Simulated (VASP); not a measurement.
Set up this calculation in VASP 6.6.1, as the native input.

- Task: single point
- Functional: r2SCAN
- Potentials or basis: VASP PAW PBE potentials, release 64 (S)
- Cutoff: 550 eV
- k mesh: 7 × 7 × 7
- Occupations: fermi-dirac, width 0.05 eV
- Spin: no spin polarisation
- Dipole correction: no
- Further INCAR settings: ALGO = Normal; EDIFF = 1e-06; NBANDS = 13

S:

```
CELL_PARAMETERS angstrom
0.00000 2.87965 2.87965
2.87965 0.00000 2.87965
2.87965 2.87965 0.00000
ATOMIC_POSITIONS crystal
S 0.00000 0.00000 0.00000
S 0.25000 0.25000 0.25000
```

This isn't the form of S at room conditions, which is orthorhombic, of S8 rings.

The input as run:

POSCAR

```
S
1.0
    0.0000000000      2.8796530897      2.8796530897
    2.8796530897      0.0000000000      2.8796530897
    2.8796530897      2.8796530897      0.0000000000
S
2
Direct
    0.0000000000      0.0000000000      0.0000000000
    0.2500000000      0.2500000000      0.2500000000
```

INCAR.step1

```
SYSTEM = S
  ALGO = Normal
  EDIFF = 1E-5
  ENCUT = 550
  GGA = PE
  GGA_COMPAT = .FALSE.
  ISMEAR = -1
  LASPH = .TRUE.
  LCHARG = .FALSE.
  LREAL = .FALSE.
  LWAVE = .TRUE.
  NBANDS = 13
  NELM = 120
  PREC = Accurate
  SIGMA = 0.05
```

INCAR.step2

```
SYSTEM = S
  ALGO = Normal
  EDIFF = 1E-6
  ENCUT = 550
  GGA_COMPAT = .FALSE.
  ISIF = 2
  ISMEAR = -1
  ISTART = 1
  LASPH = .TRUE.
  LCHARG = .FALSE.
  LMIXTAU = .TRUE.
  LREAL = .FALSE.
  LWAVE = .FALSE.
  METAGGA = R2SCAN
  NBANDS = 13
  NELM = 120
  PREC = Accurate
  SIGMA = 0.05
```

KPOINTS

```
k-points
0
G
  7 7 7
  0 0 0
```

Potentials or basis: VASP PAW PBE potentials, release 64 (S).

Launch:

```sh
$ cat potpaw_PBE.64/S/POTCAR > POTCAR
$ cp INCAR.step1 INCAR
$ mpirun -np 1 vasp_std > vasp.out
$ cp INCAR.step2 INCAR
$ mpirun -np 1 vasp_std > vasp.out
```

Results of the run:

```json
{
  "Pressure": "-0.2 GPa",
  "Band gap on the k mesh": "zero (bands 6 and 7 overlap by 1.28 eV)"
}
```

Caveat: the PAW data sets were made with another functional, which shifts forces and pressure a little.

Wall time 79 s on 1 thread of Intel Xeon 8481C, on a shared host, peak memory 0.17 GiB.
